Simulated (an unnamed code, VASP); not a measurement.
# LiNbO3 in VASP and in the unnamed code

INCAR

```
SYSTEM = LiNbO3
  PREC = Accurate
  ENCUT = 520
  EDIFF = 1E-6
  ISMEAR = 0
  SIGMA = 0.05
  LREAL = .False.
  LASPH = .True.
  NELM = 60
  ALGO = Normal
  ISIF = 2
  LWAVE = .False.
  LCHARG = .False.
  GGA = PE
  NBANDS = 45
```

The input KPOINTS:

```
regular mesh
0
Gamma
  6 6 6
  0 0 0
```

File POSCAR:

```
LiNbO3
1.0
    2.4839508031      1.4848392494      4.6394767723
   -2.5858945287      1.4521895954      4.7065635253
   -0.0792472926     -3.0453499992      4.7077532866
Li Nb O
2 2 6
Direct
    0.2984156851      0.2693231810      0.2584231398
    0.7808116590      0.7988537204      0.7721468653
   -0.0037712360      0.0033255971     -0.0072136117
    0.5013909135      0.4823742424      0.5041459451
    0.1076078656      0.3646665912      0.7112582047
    0.7223115694      0.1045047962      0.3625040852
    0.3424784018      0.7110327683      0.1403797945
    0.2169724491      0.8781949894      0.6063632209
    0.8627644839      0.6118105851      0.2284745496
    0.6143582083      0.2192535287      0.8668578063
```

Input for the unnamed code:

```yaml
crystal:
  lattice:
    - [2.4839508031, 1.4848392494, 4.6394767723]
    - [-2.5858945287, 1.4521895954, 4.7065635253]
    - [-0.0792472926, -3.0453499992, 4.7077532866]
  atoms:
    - { symbol: Li, position: [0.2984156851, 0.269323181, 0.2584231398] }
    - { symbol: Li, position: [0.780811659, 0.7988537204, 0.7721468653] }
    - { symbol: Nb, position: [-0.003771236, 0.0033255971, -0.0072136117] }
    - { symbol: Nb, position: [0.5013909135, 0.4823742424, 0.5041459451] }
    - { symbol: O, position: [0.1076078656, 0.3646665912, 0.7112582047] }
    - { symbol: O, position: [0.7223115694, 0.1045047962, 0.3625040852] }
    - { symbol: O, position: [0.3424784018, 0.7110327683, 0.1403797945] }
    - { symbol: O, position: [0.2169724491, 0.8781949894, 0.6063632209] }
    - { symbol: O, position: [0.8627644839, 0.6118105851, 0.2284745496] }
    - { symbol: O, position: [0.6143582083, 0.2192535287, 0.8668578063] }
basis:
  ecutwfc: 420
kpoints:
  mp_grid: { grid: [6, 6, 6] }
hamiltonian:
  xc: pbe
scf:
  occupations: { method: gaussian, width: 0.05 }
output:
  forces: true
  stress: true
  eigenvalues: true
```

Change from the starting cell: all atoms moved at random (sigma 0.06 Å a component), cell strained at random (sigma 0.01).

Alike in both runs: task single point; functional PBE; k mesh 6 × 6 × 6; occupations gaussian, width 0.05 eV; no spin polarisation.

|  | VASP | unnamed code |
| --- | --- | --- |
| version | VASP 6.6.1 | unnamed code |
| potentials or method | VASP PAW PBE potentials, release 64 (Li_sv, Nb_sv, O) | scalar-relativistic, plane waves, PAW |
| plane-wave cutoff (eV) | 520 | 420 |
| valence electrons in the cell | 68 | 68 |

|  | VASP | unnamed code | unnamed code less VASP |
| --- | --- | --- | --- |
| gap on the k mesh at the Fermi level (eV) | 2.85 | 2.86 | +0.013 |
| least direct gap on the mesh (eV) | 2.85 | 2.87 | +0.013 |
| rms of the force components (eV/Å) | 0.646 | 0.646 | +0.0003 |

Atom by atom the forces differ by 0.008 eV/Å (rms over components).

Noted on VASP's run: the cutoff is under 1.25 times that of the potentials, so the pressure is a little rough.

Cost of the runs:

- unnamed code: 48 s of wall time on 2 threads of an Intel Xeon at 2.5 GHz (Skylake/Cascade Lake), started by `dft run input.yaml --threads 2 --pin off --max-ram 5120MiB --backend cpu --events-out ev --progress --plain --runs-dir out`.

Each time is that of a single run on a shared host, so it is rough. A time includes anything else that the run computed. The unnamed code was a development build. These times show the scale of the cost.
